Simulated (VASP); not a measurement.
# WC (P-6m2) in VASP: a series of runs, part 2 of 2

VASP 6.6.1. Earlier steps stand in the parts before.

**4. Electric field gradients, PBEsol (zz strain of -1 %)**

INCAR reads:

```
PREC = Accurate
ENCUT = 520
EDIFF = 1E-8
ISMEAR = -1
SIGMA = 0.05
LREAL = F
LASPH = T
NELM = 120
ALGO = Normal
ISIF = 2
LWAVE = F
LCHARG = F
GGA = PS
LEFG = T
NBANDS = 16
GGA_COMPAT = F
```

KPOINTS reads:

```
regular mesh
0
Gamma
  13 13 12
```

POSCAR reads:

```
WC
1.0
    2.9005014360      0.0000000000      0.0000000000
   -1.4502507180      2.5119079273      0.0000000000
    0.0000000000      0.0000000000      2.8007100000
W C
1 1
Direct
    0.0000000000      0.0000000000      0.0000000000
    0.6666666667      0.3333333333      0.5000000000
```

Potentials or basis: VASP PAW PBE potentials, release 64 (W_sv, C).

Started as:

```sh
$ cat potpaw_PBE.64/W_sv/POTCAR potpaw_PBE.64/C/POTCAR > POTCAR
$ mpirun -np 1 vasp_std > vasp.out
```

OUTCAR:

```text
PREC = Accurate
   ENCUT = 520
   EDIFF = 1E-8
   ISMEAR = -1
   LREAL = F
   LASPH = T
   NELM = 120
   ISIF = 2
   GGA = PS

 ion  position               nearest neighbor table
   1  0.000  0.000  0.000-   2 2.18   2 2.18   2 2.18   2 2.18   2 2.18   2 2.18
   2  0.667  0.333  0.500-   1 2.18   1 2.18   1 2.18   1 2.18   1 2.18   1 2.18

  LATTYP: Found a hexagonal cell.
 ALAT       =     2.9005014360
 C/A-ratio  =     0.9655951089

  Lattice vectors:

 A1 = (   2.9005014360,   0.0000000000,   0.0000000000)
 A2 = (  -1.4502507180,   2.5119079273,   0.0000000000)
 A3 = (   0.0000000000,   0.0000000000,   2.8007100000)

Analysis of symmetry for initial positions (statically):
=====================================================================
 Subroutine PRICEL returns:
 Original cell was already a primitive cell.

 Routine SETGRP: Setting up the symmetry group for a
[... 645 lines left out ...]
  energy-cutoff  :      520.00
  volume of cell :       20.41
      direct lattice vectors                 reciprocal lattice vectors
     2.900501436  0.000000000  0.000000000     0.344767973  0.199051882  0.000000000
    -1.450250718  2.511907927  0.000000000     0.000000000  0.398103764  0.000000000
     0.000000000  0.000000000  2.800710000     0.000000000  0.000000000  0.357052319

 POSITION                                       TOTAL-FORCE (eV/Angst)
 -----------------------------------------------------------------------------------
      0.00000      0.00000      0.00000        -0.000000      0.000000      0.000000
      1.45025      0.83730      1.40036         0.000000     -0.000000      0.000000
 -----------------------------------------------------------------------------------
    total drift:                                0.000000     -0.000000      0.000000

  FREE ENERGIE OF THE ION-ELECTRON SYSTEM (eV)
  ---------------------------------------------------
  free  energy   TOTEN  =       -23.8945118980 eV

  energy  without entropy=      -23.8920936391  energy(sigma->0) =      -23.89330277

 Electric field gradients (V/A^2)
---------------------------------------------------------------------
 ion       V_xx      V_yy      V_zz      V_xy      V_xz      V_yz
---------------------------------------------------------------------
   1      86.028    86.028  -172.056     0.000     0.000     0.000
   2       0.043     0.043    -0.086     0.000     0.000    -0.000
---------------------------------------------------------------------

 Electric field gradients after diagonalization (V/A^2)
 (convention: |V_zz| > |V_xx| > |V_yy|)
----------------------------------------------------------------------
 ion       V_xx      V_yy      V_zz     asymmetry (V_yy - V_xx)/ V_zz
----------------------------------------------------------------------
   1      86.028    86.028  -172.056       0.000
   2       0.044     0.043    -0.086       0.010
----------------------------------------------------------------------

           NMR quadrupolar parameters

 Cq : quadrupolar parameter    Cq=e*Q*V_zz/h
 eta: asymmetry parameters     (V_yy - V_xx)/ V_zz
 Q  : nuclear electric quadrupole moment in mb (millibarn)
----------------------------------------------------------------------
 ion       Cq(MHz)       eta       Q (mb)
----------------------------------------------------------------------
   1      -0.416       0.000       1.000
   2      -0.000       0.010       1.000
----------------------------------------------------------------------
```

OSZICAR:

```text
N       E                     dE             d eps       ncg     rms          rms(c)
DAV:   1     0.110510948880E+03    0.11051E+03   -0.94417E+03  4712   0.126E+03
DAV:   2    -0.236127607782E+02   -0.13412E+03   -0.12944E+03  5608   0.339E+02
DAV:   3    -0.267890126859E+02   -0.31763E+01   -0.31680E+01  5184   0.498E+01
DAV:   4    -0.268046801201E+02   -0.15667E-01   -0.15667E-01  6136   0.396E+00
DAV:   5    -0.268047949480E+02   -0.11483E-03   -0.11483E-03  5168   0.320E-01    0.343E+01
DAV:   6    -0.239867469265E+02    0.28180E+01   -0.52396E+00  5696   0.249E+01    0.967E+00
DAV:   7    -0.239272757403E+02    0.59471E-01   -0.35966E-01  4872   0.464E+00    0.649E+00
DAV:   8    -0.238956345960E+02    0.31641E-01   -0.58786E-02  5432   0.192E+00    0.957E-01
DAV:   9    -0.238946460017E+02    0.98859E-03   -0.27314E-03  5128   0.382E-01    0.110E-01
DAV:  10    -0.238945131594E+02    0.13284E-03   -0.27938E-04  5784   0.197E-01    0.499E-02
DAV:  11    -0.238945126259E+02    0.53350E-06   -0.12910E-05  5376   0.337E-02    0.810E-03
DAV:  12    -0.238945119477E+02    0.67818E-06   -0.21129E-06  5200   0.118E-02    0.889E-04
DAV:  13    -0.238945119179E+02    0.29844E-07   -0.92783E-08  5512   0.255E-03    0.318E-04
DAV:  14    -0.238945118977E+02    0.20232E-07   -0.12253E-09  3016   0.343E-04    0.356E-05
DAV:  15    -0.238945118980E+02   -0.32469E-09   -0.78958E-11  2552   0.990E-05
   1 F= -.23894512E+02 E0= -.23893303E+02  d E =-.241826E-02
```

Run time: 35 s. Hardware: 1 thread of Intel Xeon 8481C, shared host; peak memory 0.18 GiB.

What came out:

```yaml
Free_energy: -23.8945 eV
Pressure: 5.2 GPa
Band_gap_on_the_k_mesh: zero (bands 9 and 10 overlap by 1.32 eV)
Largest_electric_field_gradient_by_atom: W -172.1; C -0.1 V/Å²
```

Levels at points of the mesh, in eV from the Fermi level:
```csv
k point,band 7,band 8,band 9,band 10,band 11,band 12
"(0.00, 0.00, 0.00)",-3.49,-3.49,0.22,3.32,3.32,5.78
"(0.00, 0.00, 0.50)",-2.17,-2.17,-0.62,-0.62,3.95,4.51
```

Electric field gradients, principal values (V/Å²):
| atom | least | middle | greatest (by size) |
| --- | --- | --- | --- |
| 1 W | 86.028 | 86.028 | -172.056 |
| 2 C | 0.043 | 0.044 | -0.086 |

Caveat: the cell differs from its parent crystal (zz strain of -1 %); the stress differs along the axes, from 2 to 11 GPa; without QUAD_EFG the Cq values of the log hold for a quadrupole moment of 1 mb, not for the nuclei; the PAW data sets were made with another functional, which shifts forces and pressure a little; spin-orbit coupling is left out, which moves the levels of the heavy elements.

**5. Electric field gradients, PBEsol (zz strain of -2 %)**

INCAR is that of step 4.

KPOINTS is that of step 4.

POSCAR, as its differences from that of step 4:

```diff
@@ -4,3 +4,3 @@
    -1.4502507180      2.5119079273      0.0000000000
-    0.0000000000      0.0000000000      2.8007100000
+    0.0000000000      0.0000000000      2.7724200000
 W C
```

Potentials or basis: VASP PAW PBE potentials, release 64 (W_sv, C).

Started as:

```sh
$ cat potpaw_PBE.64/W_sv/POTCAR potpaw_PBE.64/C/POTCAR > POTCAR
$ mpirun -np 1 vasp_std > vasp.out
```

OUTCAR:

```text
PREC = Accurate
   ENCUT = 520
   EDIFF = 1E-8
   ISMEAR = -1
   LREAL = F
   LASPH = T
   NELM = 120
   ISIF = 2
   GGA = PS

 ion  position               nearest neighbor table
   1  0.000  0.000  0.000-   2 2.17   2 2.17   2 2.17   2 2.17   2 2.17   2 2.17
   2  0.667  0.333  0.500-   1 2.17   1 2.17   1 2.17   1 2.17   1 2.17   1 2.17

  LATTYP: Found a hexagonal cell.
 ALAT       =     2.9005014360
 C/A-ratio  =     0.9558416230

  Lattice vectors:

 A1 = (   2.9005014360,   0.0000000000,   0.0000000000)
 A2 = (  -1.4502507180,   2.5119079273,   0.0000000000)
 A3 = (   0.0000000000,   0.0000000000,   2.7724200000)

Analysis of symmetry for initial positions (statically):
=====================================================================
 Subroutine PRICEL returns:
 Original cell was already a primitive cell.

 Routine SETGRP: Setting up the symmetry group for a
 hexagonal supercell.

 Subroutine GETGRP returns: Found 12 space group operations
 (whereof 12 operations were pure point group operations)
 out of a pool of 24 trial point group operations.

The static configuration has the point symmetry D_3h.

Analysis of symmetry for dynamics (positions and initial velocities):
=====================================================================
 Subroutine PRICEL returns:
 Original cell was already a primitive cell.

 Routine SETGRP: Setting up the symmetry group for a
 hexagonal supercell.

 Subroutine GETGRP returns: Found 12 space group operations
 (whereof 12 operations were pure point group operations)
 out of a pool of 24 trial point group operations.

[... 157 lines left out ...]
      1     -62.5450      2.00000
      2     -26.4787      2.00000
      3     -26.4514      2.00000
      4     -26.4514      2.00000
      5      -3.3211      2.00000
      6       6.8580      2.00000
[... 433 lines left out ...]
      3     -26.5179      2.00000
      4     -26.4892      2.00000
      5      -2.5382      2.00000
      6       6.5802      2.00000
[... 8 lines left out ...]
     15      25.1454      0.00000
     16      29.2911      0.00000

 [... further k-points ...]

------------------------ aborting loop because EDIFF is reached ----------------------------------------

  FORCE on cell =-STRESS in cart. coord.  units (eV):
  Direction    XX          YY          ZZ          XY          YZ          ZX
  --------------------------------------------------------------------------------------
  -------------------------------------------------------------------------------------
  Total        0.5607312      0.5607312      2.7376691      0.0000000      0.0000000      0.0000000
  in kB       44.4763861     44.4763861    217.1479378      0.0000000      0.0000000      0.0000000
  external PRESSURE =     102.0335700 kB  Pullay stress =       0.0000000 kB

 VOLUME and BASIS-vectors are now :
 -----------------------------------------------------------------------------
  energy-cutoff  :      520.00
  volume of cell :       20.20
      direct lattice vectors                 reciprocal lattice vectors
     2.900501436  0.000000000  0.000000000     0.344767973  0.199051882  0.000000000
    -1.450250718  2.511907927  0.000000000     0.000000000  0.398103764  0.000000000
     0.000000000  0.000000000  2.772420000     0.000000000  0.000000000  0.360695710

 POSITION                                       TOTAL-FORCE (eV/Angst)
 -----------------------------------------------------------------------------------
      0.00000      0.00000      0.00000        -0.000000      0.000000      0.000000
      1.45025      0.83730      1.38621         0.000000     -0.000000      0.000000
 -----------------------------------------------------------------------------------
    total drift:                                0.000000     -0.000000      0.000000

  FREE ENERGIE OF THE ION-ELECTRON SYSTEM (eV)
  ---------------------------------------------------
  free  energy   TOTEN  =       -23.8736442884 eV

  energy  without entropy=      -23.8714413606  energy(sigma->0) =      -23.87254282

 Electric field gradients (V/A^2)
---------------------------------------------------------------------
 ion       V_xx      V_yy      V_zz      V_xy      V_xz      V_yz
---------------------------------------------------------------------
   1      98.384    98.384  -196.768     0.000     0.000     0.000
   2       0.228     0.228    -0.456     0.000     0.000     0.000
---------------------------------------------------------------------

 Electric field gradients after diagonalization (V/A^2)
 (convention: |V_zz| > |V_xx| > |V_yy|)
----------------------------------------------------------------------
 ion       V_xx      V_yy      V_zz     asymmetry (V_yy - V_xx)/ V_zz
----------------------------------------------------------------------
   1      98.384    98.383  -196.768       0.000
   2       0.228     0.227    -0.456       0.002
----------------------------------------------------------------------

           NMR quadrupolar parameters

 Cq : quadrupolar parameter    Cq=e*Q*V_zz/h
 eta: asymmetry parameters     (V_yy - V_xx)/ V_zz
 Q  : nuclear electric quadrupole moment in mb (millibarn)
----------------------------------------------------------------------
 ion       Cq(MHz)       eta       Q (mb)
----------------------------------------------------------------------
   1      -0.476       0.000       1.000
   2      -0.001       0.002       1.000
----------------------------------------------------------------------
```

Wall time 49 s (1 thread of Intel Xeon (Emerald Rapids), shared host); peak memory 0.17 GiB.

What came out:

| Quantity | Value |
| --- | --- |
| Free energy | -23.8736 eV |
| Pressure | 10.2 GPa |
| Band gap on the k mesh | zero (bands 9 and 10 overlap by 1.28 eV) |
| Largest electric field gradient by atom | W -196.8; C -0.5 V/Å² |

Levels at points of the mesh, in eV from the Fermi level:
```
           k point  band 5  band 6  band 7  band 8  band 9  band 10  band 11  band 12  band 13  band 14
(0.00, 0.00, 0.00)  -14.66   -4.48   -3.61   -3.61    0.32     3.39     3.39     5.88     5.88     6.37
(0.00, 0.00, 0.50)  -10.30   -8.83   -2.30   -2.30   -0.63    -0.63     4.18     4.47     4.47    10.21
```

Electric field gradients, principal values (V/Å²):
```tsv
atom	least	middle	greatest (by size)
1 W	98.383	98.384	-196.768
2 C	0.227	0.228	-0.456
```

Caveat: the cell differs from its parent crystal (zz strain of -2 %); the stress differs along the axes, from 4 to 22 GPa; without QUAD_EFG the Cq values of the log hold for a quadrupole moment of 1 mb, not for the nuclei; the PAW data sets were made with another functional, which shifts forces and pressure a little; spin-orbit coupling is left out, which moves the levels of the heavy elements.

**6. The runs side by side**

| cell | gap on the mesh (eV) | pressure (GPa) |
| --- | --- | --- |
| a = 2.813, b = 2.813, c = 2.829 Å, angles 90.0, 90.0, 120.0°, 2 atoms | none | 27.9 |
| a = 2.901, b = 2.901, c = 2.772 Å, angles 90.0, 90.0, 120.0°, 2 atoms | none | 10.2 |
| a = 2.901, b = 2.901, c = 2.801 Å, angles 90.0, 90.0, 120.0°, 2 atoms | none | 5.2 |

Alike in all rows: task electric field gradients; level PBEsol; potentials or basis VASP PAW PBE potentials, release 64 (W_sv, C); no spin polarisation; k mesh 13 × 13 × 12; cutoff (eV) 520; smearing fermi-dirac 0.05 eV.

Caveats: the PAW data sets were made with another functional, which shifts forces and pressure a little; spin-orbit coupling is left out, which moves the levels of the heavy elements; the stress differs along the axes, from 14 to 35 GPa (at least some runs); the stress differs along the axes, from 4 to 22 GPa (at least some runs); the stress differs along the axes, from 2 to 11 GPa (at least some runs).

Absolute energies hang on the potentials; compare differences alone.
